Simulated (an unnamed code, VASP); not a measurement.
Cu: VASP and the unnamed code over several settings

```
Cu
1.0
     0.00000    1.80750    1.80750
     1.80750    0.00000    1.80750
     1.80750    1.80750    0.00000
Cu
1
Direct
  0.00000 0.00000 0.00000
```

Single points on this cell with VASP 6.6.1 and the unnamed code. Each row is one pair of runs. Alike in all rows: spin: off; smearing: fermi-dirac, width 0.05 eV; VASP's potentials, cutoff: VASP PAW PBE potentials, release 64 (Cu), 520 eV; the unnamed code's potentials, cutoff: unnamed-code PAW, 420 eV.

```csv
level,k mesh,"gap on the k mesh at the Fermi level (eV), VASP","gap on the k mesh at the Fermi level (eV), the unnamed code","pressure (GPa), VASP","pressure (GPa), the unnamed code"
PBE0,8 × 8 × 8,none,none,2.4,2.6
PBE0,7 × 7 × 7,none,none,1.2,1.4
HF,7 × 7 × 7,none,none,23.1,24.0
HSE06,7 × 7 × 7,?,none,?,1.6
```

**Question.** Fill in what VASP gave in row 4.

**Answer.** gap on the k mesh at the Fermi level (eV): none; pressure (GPa): 1.9.

VASP's potentials hold 11 valence electrons a cell and the unnamed code's 19, so a difference there can come from the potentials and not from the codes.

A gap of «none» marks a metal or a gap that the smearing closes.

The k mesh is coarse, so the values compare programs but aren't converged. Noted on the unnamed code's runs: Pulay correction over one GPa.

The unnamed code was a development build.
